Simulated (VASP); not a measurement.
# MgS (F-43m) in VASP: single point with PBEsol

Aim: the single point of MgS with PBEsol.

Program: VASP 6.6.1. These are calculated values, not measurements. Logs are shortened: lines on timing, memory, paths and dates and some standing lists are left out, and cuts for length are marked.

### Step 1. The cell of the first run

Symmetry: F-43m, No. 216, cubic system. Conventional cell: a = 5.652 Å, b = 5.652 Å, c = 5.652 Å, α = 90.00°, β = 90.00°, γ = 90.00°. Within 3.2 Å of Mg (site symmetry -43m) lie 4 S at 2.45 Å. S (site symmetry -43m) has 4 Mg at 2.45 Å within 3.2 Å.

### Step 2. Single point, PBEsol, non-collinear spin, zero start, spin-orbit coupling

File INCAR:

```
SYSTEM = MgS
PREC     = Accurate       ! precision mode
ENCUT    = 600            ! plane-wave cutoff, eV
EDIFF    = 1E-6           ! SCF threshold, eV
ISMEAR   = 0              ! smearing method
SIGMA    = 0.02           ! smearing width, eV
LREAL    = .False.        ! projectors in reciprocal space
LASPH    = .True.         ! aspherical terms in the spheres
NELM     = 200            ! most SCF steps
ALGO     = Normal         ! electronic algorithm
ISIF     = 2              ! what is computed and relaxed
LWAVE    = .False.        ! write WAVECAR
LCHARG   = .True.         ! write CHGCAR
MAGMOM   = 0 0 0 0 0 0 0 0 0 0 0 0 ! initial moments
LORBIT   = 11             ! projections on sites
LSORBIT  = .True.         ! spin-orbit coupling
GGA_COMPAT= .False.      
LORBMOM  = .True.       
GGA      = PS             ! functional
LVHAR    = .True.       
NBANDS   = 30             ! bands
```

File KPOINTS:

```
regular mesh
0
Gamma
  6 4 6
  0 0 0
```

File POSCAR:

```
MgS
1.0
    3.9964148400      0.0000000000      0.0000000000
    0.0000000000      5.6517840676      0.0000000000
    0.0000000000      0.0000000000      3.9964148400
Mg S
2 2
Direct
    0.0000000000      0.0000000000      0.0000000000
    0.5000000000      0.5000000000      0.5000000000
    0.0000000000      0.2500000000      0.5000000000
    0.5000000000      0.7500000000      0.0000000000
```

Potentials or basis: VASP PAW PBE potentials, release 64 (Mg, S).

Run with:

```bash
$ cat potpaw_PBE.64/Mg/POTCAR potpaw_PBE.64/S/POTCAR > POTCAR
$ mpirun -np 1 vasp_ncl > vasp.out
```

OUTCAR:

```text
SYSTEM = MgS
   PREC = Accurate
   ENCUT = 600
   EDIFF = 1E-6
   ISMEAR = 0
   LREAL = .False.
   LASPH = .True.
   NELM = 200
   ISIF = 2
   LORBIT = 11
   LSORBIT = .True.
   GGA = PS

 ion  position               nearest neighbor table
   1  0.000  0.000  0.000-   3 2.45   4 2.45   3 2.45   4 2.45
   2  0.500  0.500  0.500-   3 2.45   4 2.45   4 2.45   3 2.45
   3  0.000  0.250  0.500-   1 2.45   2 2.45   1 2.45   2 2.45
   4  0.500  0.750  0.000-   1 2.45   2 2.45   2 2.45   1 2.45

  LATTYP: Found a simple tetragonal cell.
 ALAT       =     3.9964148400
 C/A-ratio  =     1.4142135624

  Lattice vectors:

 A1 = (  -3.9964148400,   0.0000000000,   0.0000000000)
 A2 = (   0.0000000000,   0.0000000000,   3.9964148400)
 A3 = (   0.0000000000,   5.6517840676,   0.0000000000)

Analysis of symmetry for initial positions (statically):
=====================================================================
 Subroutine PRICEL returns following result:

  LATTYP: Found a face centered cubic cell.
 ALAT       =     5.6517840676
[... 12 lines left out ...]
 Subroutine GETGRP returns: Found  8 space group operations
 (whereof  8 operations were pure point group operations)
 out of a pool of 16 trial point group operations.

The static configuration has the point symmetry D_2d.

Analysis of symmetry for dynamics (positions and initial velocities):
=====================================================================
 Subroutine PRICEL returns following result:

  LATTYP: Found a face centered cubic cell.
 ALAT       =     5.6517840676
[... 12 lines left out ...]
 Subroutine GETGRP returns: Found  8 space group operations
 (whereof  8 operations were pure point group operations)
 out of a pool of 16 trial point group operations.

The dynamic configuration has the point symmetry D_2d.

Analysis of structural, dynamic, and magnetic symmetry:
=====================================================================
 Subroutine PRICEL returns following result:

  LATTYP: Found a face centered cubic cell.
 ALAT       =     5.6517840676
[... 12 lines left out ...]
 Subroutine GETGRP returns: Found  8 space group operations
 (whereof  8 operations were pure point group operations)
 out of a pool of 16 trial point group operations.

The overall configuration has the point symmetry D_2d.

 Subroutine INISYM returns: Found  8 space group operations
 (whereof  8 operations are pure point group operations),
 and found     2 'primitive' translations

----------------------------------------------------------------------------------------

                                     Primitive cell

  volume of cell :      45.1333

  direct lattice vectors                    reciprocal lattice vectors
    -1.998207420  2.825892034  1.998207420    -0.250224274  0.176935281  0.000000000
     0.000000000  0.000000000  3.996414840    -0.000000000 -0.176935281  0.250224274
     1.998207420  2.825892034  1.998207420     0.250224274  0.176935281 -0.000000000

  length of vectors
     3.996414840  3.996414840  3.996414840     0.306460896  0.306460896  0.306460896

  position of ions in fractional coordinates (direct lattice)
     0.000000000  0.000000000  0.000000000
     0.250000000  0.250000000  0.250000000

  ion indices of the primitive-cell ions
   primitive index   ion index
                 1           1
                 2           3

----------------------------------------------------------------------------------------

 KPOINTS: regular mesh

Automatic generation of k-mesh.
 Grid dimensions read from file:
 generate k-points for:    6    4    6

 Generating k-lattice:

  Cartesian coordinates                     Fractional coordinates (reciprocal lattice)
     0.041704046  0.000000000  0.000000000     0.166666667  0.000000000  0.000000000
     0.000000000  0.044233820  0.000000000     0.000000000  0.250000000  0.000000000
     0.000000000  0.000000000  0.041704046     0.000000000  0.000000000  0.166666667

  Length of vectors
     0.041704046  0.044233820  0.041704046

  Shift w.r.t. Gamma in fractional coordinates (k-lattice)
     0.000000000  0.000000000  0.000000000

 Subroutine IBZKPT returns following result:
 ===========================================

 Found     36 irreducible k-points:

 Following reciprocal coordinates:
            Coordinates               Weight
  0.000000  0.000000  0.000000      1.000000
  0.166667  0.000000  0.000000      4.000000
  0.333333  0.000000  0.000000      4.000000
  0.500000  0.000000  0.000000      2.000000
  0.000000  0.250000  0.000000      2.000000
  0.166667  0.250000  0.000000      4.000000
[... 16 lines left out ...]
  0.500000 -0.250000 -0.166667      4.000000
  0.166667  0.500000  0.166667      4.000000
 [... further k-points ...]
[... 44 lines left out ...]
   LHFCALC =     F    Hartree Fock is set to
   AEXX    =    0.0000 exact exchange contribution
   IVDW    =     0    specifies the selected vdW correction
   LEPSILON=     F    determine dielectric tensor
   LRPA    =     F    only Hartree local field effects (RPA)
 Gauss-broadening in eV      SIGMA  =   0.02
  energy-cutoff  :      600.00
  volume of cell :       90.27
 maximum number of plane-waves:      6160
   NGX = 15   NGY = 23   NGZ = 15

 number of electron      16.0000001 magnetization      -0.0000000     -0.0000000     -0.0000000

 number of electron      16.0000001 magnetization       0.0000000      0.0000000      0.0000000

 number of electron      16.0000001 magnetization       0.0000000     -0.0000000      0.0000000

 number of electron      16.0000001 magnetization      -0.0000000     -0.0000000      0.0000000

 Free energy of the ion-electron system (eV)
  ---------------------------------------------------
  ext. energy  EPLUGINS =         0.00000000
  ---------------------------------------------------
  free energy    TOTEN  =       -17.83744329 eV

  energy without entropy =      -17.83744329  energy(sigma->0) =      -17.83744329

 E-fermi :   1.1727     XC(G=0):  -8.5974

 val. band max:        1.0624421608   @ k =   0.0000   0.0000   0.0000
 cond. band min:       4.3565911055   @ k =   0.0000   0.0000   0.0000
 fundamental gap:      3.2941489447
 Fermi energy:         1.1727208630

 k-point     1 :       0.0000    0.0000    0.0000
  band No.  band energies     occupation
      1     -10.2525      1.00000
      2     -10.2525      1.00000
      3      -9.3247      1.00000
      4      -9.3247      1.00000
      5      -1.8331      1.00000
      6      -1.8331      1.00000
[... 733 lines left out ...]
     27       8.4769      0.00000
     28       8.4769      0.00000

 [... further k-points ...]

 [bands above 28 left out]

------------------------ aborting loop because EDIFF is reached ----------------------------------------

  FORCE on cell =-STRESS in cart. coord.  units (eV):
  Direction    XX          YY          ZZ          XY          YZ          ZX
  --------------------------------------------------------------------------------------
  -------------------------------------------------------------------------------------
  Total       -0.0319884     -0.0364033     -0.0319884      0.0000000      0.0000000      0.0000000
  in kB       -0.5677745     -0.6461372     -0.5677745      0.0000000      0.0000000      0.0000000
  external PRESSURE =      -0.5938954 kB  Pullay stress =       0.0000000 kB

 VOLUME and BASIS-vectors are now :
 -----------------------------------------------------------------------------
  energy-cutoff  :      600.00
  volume of cell :       90.27
      direct lattice vectors                 reciprocal lattice vectors
     3.996414840  0.000000000  0.000000000     0.250224274  0.000000000  0.000000000
     0.000000000  5.651784068  0.000000000     0.000000000  0.176935281  0.000000000
     0.000000000  0.000000000  3.996414840     0.000000000  0.000000000  0.250224274

 POSITION                                       TOTAL-FORCE (eV/Angst)
 -----------------------------------------------------------------------------------
      0.00000      0.00000      0.00000         0.000000      0.000000      0.000000
      1.99821      2.82589      1.99821        -0.000000      0.000000      0.000000
      0.00000      1.41295      1.99821         0.000000     -0.000000     -0.000000
      1.99821      4.23884      0.00000         0.000000      0.000000     -0.000000
 -----------------------------------------------------------------------------------
    total drift:                                0.000000      0.000000      0.000000

  FREE ENERGIE OF THE ION-ELECTRON SYSTEM (eV)
  ---------------------------------------------------
  free  energy   TOTEN  =       -17.8374432877 eV

  energy  without entropy=      -17.8374432877  energy(sigma->0) =      -17.83744329

 orbital moment (x)

 # of ion     p       d       tot
 ----------------------------------------
  1        -0.000  -0.000  -0.000
  2        -0.000   0.000  -0.000
  3        -0.000   0.000  -0.000
  4        -0.000   0.000  -0.000
 ----------------------------------------
           -0.000  -0.000  -0.000

 orbital moment (y)

 # of ion     p       d       tot
 ----------------------------------------
  1         0.000  -0.000   0.000
  2        -0.000  -0.000  -0.000
  3         0.000   0.000   0.000
  4         0.000   0.000   0.000
 ----------------------------------------
            0.000  -0.000   0.000

 orbital moment (z)

 # of ion     p       d       tot
 ----------------------------------------
  1         0.000   0.000   0.000
  2         0.000   0.000   0.000
  3         0.000   0.000   0.000
  4         0.000   0.000   0.000
 ----------------------------------------
            0.000   0.000   0.000

 Spin-Orbit-Coupling matrix elements

 Ion:    1  E_soc:     -0.0000460
 l=   1
     0.0000000    -0.0000076    -0.0000076
    -0.0000076     0.0000000    -0.0000077
    -0.0000076    -0.0000077     0.0000000
 l=   2
     0.0000000    -0.0000000     0.0000000    -0.0000000    -0.0000000
    -0.0000000     0.0000000    -0.0000000    -0.0000000     0.0000000
     0.0000000    -0.0000000     0.0000000    -0.0000000     0.0000000
    -0.0000000    -0.0000000    -0.0000000     0.0000000    -0.0000000
    -0.0000000     0.0000000     0.0000000    -0.0000000     0.0000000
 l=   3
     0.0000000     0.0000000     0.0000000     0.0000000     0.0000000     0.0000000     0.0000000
     0.0000000     0.0000000     0.0000000     0.0000000     0.0000000     0.0000000     0.0000000
     0.0000000     0.0000000     0.0000000     0.0000000     0.0000000     0.0000000     0.0000000
     0.0000000     0.0000000     0.0000000     0.0000000     0.0000000     0.0000000     0.0000000
[... 49 lines left out ...]
 l=   2
     0.0000000     0.0000000     0.0000000     0.0000000     0.0000000
     0.0000000     0.0000000     0.0000000     0.0000000     0.0000000
     0.0000000     0.0000000     0.0000000     0.0000000     0.0000000
     0.0000000     0.0000000     0.0000000     0.0000000     0.0000000
     0.0000000     0.0000000     0.0000000     0.0000000     0.0000000
 l=   3
     0.0000000     0.0000000     0.0000000     0.0000000     0.0000000     0.0000000     0.0000000
     0.0000000     0.0000000     0.0000000     0.0000000     0.0000000     0.0000000     0.0000000
     0.0000000     0.0000000     0.0000000     0.0000000     0.0000000     0.0000000     0.0000000
     0.0000000     0.0000000     0.0000000     0.0000000     0.0000000     0.0000000     0.0000000
     0.0000000     0.0000000     0.0000000     0.0000000     0.0000000     0.0000000     0.0000000
     0.0000000     0.0000000     0.0000000     0.0000000     0.0000000     0.0000000     0.0000000
     0.0000000     0.0000000     0.0000000     0.0000000     0.0000000     0.0000000     0.0000000

 total charge

# of ion       s       p       d       tot
------------------------------------------
    1        0.165   0.147   0.039   0.351
    2        0.165   0.147   0.039   0.351
    3        1.305   2.485   0.000   3.789
    4        1.305   2.485   0.000   3.789
--------------------------------------------------
tot          2.940   5.264   0.077   8.281

 magnetization (x)

# of ion       s       p       d       tot
------------------------------------------
    1       -0.000  -0.000  -0.000  -0.000
    2        0.000  -0.000  -0.000  -0.000
    3        0.000  -0.000   0.000  -0.000
    4        0.000   0.000   0.000   0.000
--------------------------------------------------
tot         -0.000  -0.000  -0.000  -0.000

 magnetization (y)

# of ion       s       p       d       tot
------------------------------------------
    1        0.000  -0.000   0.000   0.000
    2        0.000  -0.000   0.000  -0.000
    3        0.000   0.000   0.000   0.000
    4        0.000   0.000   0.000   0.000
--------------------------------------------------
tot          0.000  -0.000   0.000   0.000

 magnetization (z)

# of ion       s       p       d       tot
------------------------------------------
    1        0.000   0.000   0.000   0.000
    2        0.000   0.000   0.000   0.000
    3       -0.000   0.000   0.000  -0.000
    4       -0.000   0.000   0.000  -0.000
--------------------------------------------------
tot          0.000   0.000   0.000   0.000
```

Wall time 4.7 min (1 thread of Oxide Virtual Turin-like, shared host); peak memory 0.46 GiB.

What came out:

```yaml
Free_energy: -17.8374 eV
Pressure: -0.1 GPa
Net_moment: 0.00 μB per cell
Valence_electrons_inside_the_program's_atomic_spheres: Mg 0.35; S 3.79
```

Moments on the atoms (μB; x, y, z):
```
Mg  0.00 0.00 0.00
Mg  0.00 0.00 0.00
S   0.00 0.00 0.00
S   0.00 0.00 0.00
```

Caveat: the PAW data sets were made with another functional, which shifts forces and pressure a little.
